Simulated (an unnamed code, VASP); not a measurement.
**Two plane-wave programs on BN**

File INCAR:

```
SYSTEM = BN
  ALGO = Normal
  EDIFF = 1E-6
  ENCUT = 520
  GGA = CA
  ISIF = 2
  ISMEAR = 0
  LASPH = .TRUE.
  LCHARG = .TRUE.
  LELF = .TRUE.
  LREAL = .FALSE.
  LVHAR = .TRUE.
  LWAVE = .FALSE.
  NBANDS = 16
  NELM = 80
  PREC = Accurate
  SIGMA = 0.05
```

File KPOINTS:

```
k-points
0
G
  12 12 4
  0 0 0
```

Contents of POSCAR:

```
BN
1.0
    2.3277786494      0.0000000000      0.0000000000
   -1.1638893247      2.0159154447      0.0000000000
    0.0000000000      0.0000000000      6.5319796680
B N
2 2
Direct
    0.3333333333      0.6666666667      0.2500000000
    0.6666666667      0.3333333333      0.7500000000
    0.3333333333      0.6666666667      0.7500000000
    0.6666666667      0.3333333333      0.2500000000
```

Input for the unnamed code:

```yaml
crystal:
  lattice:
    - [2.3277786494, 0.0, 0.0]
    - [-1.1638893247, 2.0159154447, 0.0]
    - [0.0, 0.0, 6.531979668]
  atoms:
    - { symbol: B, position: [0.3333333333, 0.6666666667, 0.25] }
    - { symbol: B, position: [0.6666666667, 0.3333333333, 0.75] }
    - { symbol: "N", position: [0.3333333333, 0.6666666667, 0.75] }
    - { symbol: "N", position: [0.6666666667, 0.3333333333, 0.25] }
basis:
  ecutwfc: 520.0
kpoints:
  mp_grid: { grid: [12, 12, 4] }
hamiltonian:
  xc: lda
  pseudopotentials: { kind: paw, paw: { folder: soft_1 } }
scf:
  occupations: { method: gaussian, width: 0.05 }
output:
  forces: true
  stress: true
  eigenvalues: true
```

Alike in both runs: task single point; functional LDA; k mesh 12 × 12 × 4; occupations gaussian, width 0.05 eV; no spin polarisation.

|  | VASP | unnamed code |
| --- | --- | --- |
| version | VASP 6.6.1 | unnamed code |
| potentials or method | VASP PAW LDA potentials, release 64 (B, N), cutoff 520 eV | scalar-relativistic, plane waves, PAW |
| valence electrons in the cell | 16 | 16 |

The unnamed code gave:

| Quantity | Value |
| --- | --- |
| gap on the k mesh at the Fermi level (eV) | 4.36 |
| least direct gap on the mesh (eV) | 5.02 |

Which values does VASP return?

gap on the k mesh at the Fermi level (eV): 4.35; least direct gap on the mesh (eV): 5.01.

LDA's correlation is that of Perdew and Zunger in VASP and of Perdew and Wang (1992) in the unnamed code.

Time and hardware:

- unnamed code: 1 s of wall time on 1 thread of an Intel Xeon 6975P-C (Granite Rapids), started by `dft run input.yaml --threads 1 --pin off --max-ram 2048MiB --backend cpu --events-out ev --progress --plain --runs-dir out`.

Each run was timed once on a shared host, so it is rough. A time includes anything else that the run computed. The unnamed code was a development build.
